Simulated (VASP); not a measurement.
# LaGaO3 (Pm-3m) in VASP: a series of runs

LaGaO3 is run at these levels: LDA; tasks: single point, relaxation of cell and atoms.

Program: VASP 6.6.1. These are calculated values, not measurements. Logs are shortened: lines on timing, memory, paths and dates and some standing lists are left out, and cuts for length are marked.

### Step 1. The cell of the first run

The structure is cubic, space group Pm-3m (No. 221). The conventional cell has a = 3.890 Å, b = 3.890 Å, c = 3.890 Å, α = 90.00°, β = 90.00°, γ = 90.00°. Within 3.6 Å of La (site symmetry m-3m) lie 12 O at 2.75 Å and 8 Ga at 3.37 Å. Ga (site symmetry m-3m) has 6 O at 1.95 Å within 2.6 Å. O (site symmetry 4/mmm) has 2 Ga at 1.95 Å within 2.6 Å.

### Step 2. Single point, LDA

INCAR reads:

```
SYSTEM = LaGaO3
PREC = Accurate
ENCUT = 600
EDIFF = 1E-6
ISMEAR = 0
SIGMA = 0.1
LREAL = .FALSE.
LASPH = .TRUE.
NELM = 200
ALGO = Normal
ISIF = 2
LWAVE = .FALSE.
LCHARG = .FALSE.
GGA = CA
NBANDS = 29
GGA_COMPAT = .FALSE.
LMAXMIX = 6
```

KPOINTS reads:

```
Automatic mesh
0
G
  6 6 6
  0 0 0
```

POSCAR reads:

```
LaGaO3
1.0
    3.8900000000      0.0000000000      0.0000000000
    0.0000000000      3.8900000000      0.0000000000
    0.0000000000      0.0000000000      3.8900000000
La Ga O
1 1 3
Direct
    0.0000000000      0.0000000000      0.0000000000
    0.5000000000      0.5000000000      0.5000000000
    0.5000000000      0.5000000000      0.0000000000
    0.0000000000      0.5000000000      0.5000000000
    0.5000000000      0.0000000000      0.5000000000
```

Potentials or basis: VASP PAW LDA potentials, release 64 (La, Ga_d, O).

On the command line:

```bash
$ cat potpaw_LDA.64/La/POTCAR potpaw_LDA.64/Ga_d/POTCAR potpaw_LDA.64/O/POTCAR > POTCAR
$ mpirun -np 1 vasp_std > vasp.out
```

OUTCAR:

```text
SYSTEM = LaGaO3
   PREC = Accurate
   ENCUT = 600
   EDIFF = 1E-6
   ISMEAR = 0
   LREAL = .FALSE.
   LASPH = .TRUE.
   NELM = 200
   ISIF = 2
   GGA = CA

 ion  position               nearest neighbor table
   1  0.000  0.000  0.000-   3 2.75   4 2.75   5 2.75   4 2.75   5 2.75   3 2.75   4 2.75   4 2.75
                             3 2.75   5 2.75   5 2.75   3 2.75
   2  0.500  0.500  0.500-   3 1.95   4 1.95   5 1.95   3 1.95   5 1.95   4 1.95
   3  0.500  0.500  0.000-   2 1.95   2 1.95   1 2.75   1 2.75   1 2.75   1 2.75
   4  0.000  0.500  0.500-   2 1.95   2 1.95   1 2.75   1 2.75   1 2.75   1 2.75
   5  0.500  0.000  0.500-   2 1.95   2 1.95   1 2.75   1 2.75   1 2.75   1 2.75

  LATTYP: Found a simple cubic cell.
 ALAT       =     3.8900000000

  Lattice vectors:

 A1 = (   3.8900000000,   0.0000000000,   0.0000000000)
 A2 = (   0.0000000000,   3.8900000000,   0.0000000000)
 A3 = (   0.0000000000,   0.0000000000,   3.8900000000)

Analysis of symmetry for initial positions (statically):
=====================================================================
 Subroutine PRICEL returns:
 Original cell was already a primitive cell.

 Routine SETGRP: Setting up the symmetry group for a
 simple cubic supercell.

 Subroutine GETGRP returns: Found 48 space group operations
 (whereof 48 operations were pure point group operations)
 out of a pool of 48 trial point group operations.

The static configuration has the point symmetry O_h .

Analysis of symmetry for dynamics (positions and initial velocities):
=====================================================================
 Subroutine PRICEL returns:
 Original cell was already a primitive cell.

 Routine SETGRP: Setting up the symmetry group for a
 simple cubic supercell.

 Subroutine GETGRP returns: Found 48 space group operations
 (whereof 48 operations were pure point group operations)
 out of a pool of 48 trial point group operations.

The dynamic configuration has the point symmetry O_h .

 Subroutine INISYM returns: Found 48 space group operations
 (whereof 48 operations are pure point group operations),
 and found     1 'primitive' translations

----------------------------------------------------------------------------------------

                                     Primitive cell

  volume of cell :      58.8639

[... 89 lines left out ...]
   EDIFF  = 0.1E-05   stopping-criterion for ELM
   LREAL  =      F    real-space projection
   EDIFFG = 0.1E-04   stopping-criterion for IOM
   NSW    =      0    number of steps for IOM
   IBRION =     -1    ionic relax: 0-MD 1-quasi-New 2-CG
   NFREE  =      0    steps in history (QN), initial steepest desc. (CG)
   ISIF   =      2    stress and relaxation
   ISYM   =      2    0-nonsym 1-usesym 2-fastsym
   POTIM  = 0.5000    time-step for ionic-motion
   TEBEG  =    0.0;   TEEND  =   0.0 temperature during run
   PSTRESS=    0.0 pullay stress
   NELECT =      42.0000    total number of electrons
   NUPDOWN=      -1.0000    fix difference up-down
   EMIN   =  10.00;   EMAX   =-10.00  energy-range for DOS
   EFERMI =   0.00;   METHOD = LEGACY
   ISMEAR =     0;   SIGMA  =   0.10  broadening in eV -4-tet -1-fermi 0-gaus
   EFERMI_NEDOS =   21; number of points for ismear=-14 and -15
   IALGO  =     38    algorithm
   IMIX   =      4    mixing-type and parameters
     AMIX     =   0.40;   BMIX     =  1.00
     AMIX_MAG =   1.60;   BMIX_MAG =  1.00
  volume/ion in A,a.u.               =      11.77        79.45
  Fermi-wavevector in a.u.,A,eV,Ry     =   1.462879  2.764440 29.116661  2.140014
  Thomas-Fermi vector in A             =   2.579040
   LORBIT       =      0    0 simple, 1 ext, 2 COOP (PROOUT), +10 PAW based schemes
   GGA     = CA    functional components
   LHFCALC =     F    Hartree Fock is set to
   AEXX    =    0.0000 exact exchange contribution
   IVDW    =     0    specifies the selected vdW correction
   LEPSILON=     F    determine dielectric tensor
   LRPA    =     F    only Hartree local field effects (RPA)
 non-spin polarized calculation
 Gauss-broadening in eV      SIGMA  =   0.10
  energy-cutoff  :      600.00
  volume of cell :       58.86
 maximum number of plane-waves:      1984
 NGX is ok and might be reduce to    32
   NGX = 15   NGY = 15   NGZ = 15

 number of electron      41.9999976 magnetization

 Free energy of the ion-electron system (eV)
  ---------------------------------------------------
  ext. energy  EPLUGINS =         0.00000000
  ---------------------------------------------------
  free energy    TOTEN  =       -40.16397915 eV

  energy without entropy =      -40.16397915  energy(sigma->0) =      -40.16397915

 E-fermi :   7.2161     XC(G=0): -12.3027

 val. band max:        6.6860011072   @ k =   0.5000   0.5000   0.5000
 cond. band min:       9.9992561836   @ k =   0.0000   0.0000   0.0000
 fundamental gap:      3.3132550764
 Fermi energy:         7.2160623355

 k-point     1 :       0.0000    0.0000    0.0000
  band No.  band energies     occupation
      1     -23.8232      2.00000
      2     -11.0694      2.00000
      3      -9.6047      2.00000
      4      -9.6047      2.00000
      5      -7.4087      2.00000
      6      -7.4087      2.00000
[... 629 lines left out ...]
     28      11.1285      0.00000
     29      11.7833      0.00000

------------------------ aborting loop because EDIFF is reached ----------------------------------------

  FORCE on cell =-STRESS in cart. coord.  units (eV):
  Direction    XX          YY          ZZ          XY          YZ          ZX
  --------------------------------------------------------------------------------------
  -------------------------------------------------------------------------------------
  Total       -3.1204853     -3.1204853     -3.1204853      0.0000000      0.0000000      0.0000000
  in kB      -84.9344591    -84.9344591    -84.9344591      0.0000000      0.0000000      0.0000000
  external PRESSURE =     -84.9344591 kB  Pullay stress =       0.0000000 kB

 VOLUME and BASIS-vectors are now :
 -----------------------------------------------------------------------------
  energy-cutoff  :      600.00
  volume of cell :       58.86
      direct lattice vectors                 reciprocal lattice vectors
     3.890000000  0.000000000  0.000000000     0.257069409  0.000000000  0.000000000
     0.000000000  3.890000000  0.000000000     0.000000000  0.257069409  0.000000000
     0.000000000  0.000000000  3.890000000     0.000000000  0.000000000  0.257069409

 POSITION                                       TOTAL-FORCE (eV/Angst)
 -----------------------------------------------------------------------------------
      0.00000      0.00000      0.00000         0.000000      0.000000      0.000000
      1.94500      1.94500      1.94500         0.000000      0.000000      0.000000
      1.94500      1.94500      0.00000         0.000000      0.000000      0.000000
      0.00000      1.94500      1.94500         0.000000      0.000000      0.000000
      1.94500      0.00000      1.94500         0.000000      0.000000      0.000000
 -----------------------------------------------------------------------------------
    total drift:                                0.000000     -0.000000     -0.000000

  FREE ENERGIE OF THE ION-ELECTRON SYSTEM (eV)
  ---------------------------------------------------
  free  energy   TOTEN  =       -40.1639791510 eV

  energy  without entropy=      -40.1639791510  energy(sigma->0) =      -40.16397915
```

stdout:

```text
POSCAR found type information on POSCAR LaGaO
 POSCAR found :  3 types and       5 ions
 scaLAPACK will be used
 LDA part: xc-table for (Slater(with rela. corr.)+CA(PZ))
 , standard interpolation
 POSCAR, INCAR and KPOINTS ok, starting setup
 FFT: planning ... GRIDC
 FFT: planning ... GRID_SOFT
 FFT: planning ... GRID
 WAVECAR not read
 entering main loop
```

Wall time 29 s (1 thread of Intel Xeon (Emerald Rapids), shared host); peak memory 0.19 GiB.

Results:

```yaml
Free_energy: -40.1640 eV
Pressure: -8.5 GPa
Band_gap_on_the_k_mesh: 3.31 eV (least direct gap 3.56 eV)
```

Levels at points of the mesh, in eV from the valence-band top:
```tsv
k point	band 19	band 20	band 21	band 22	band 23	band 24
(0.00, 0.00, 0.00)	-0.25	-0.25	-0.25	3.31	3.31	3.61
(0.50, 0.00, 0.00)	-1.32	-1.10	-1.10	3.85	4.01	4.11
(0.50, 0.50, 0.00)	-1.34	-0.09	-0.02	3.87	3.87	4.11
(0.50, 0.50, 0.50)	0.00	0.00	0.00	3.99	3.99	3.99
```

Caveat: the cell stands under tension; spin-orbit coupling is left out, which moves the levels of the heavy elements. A k mesh can miss the band edges.

[end of part 1 of 2]
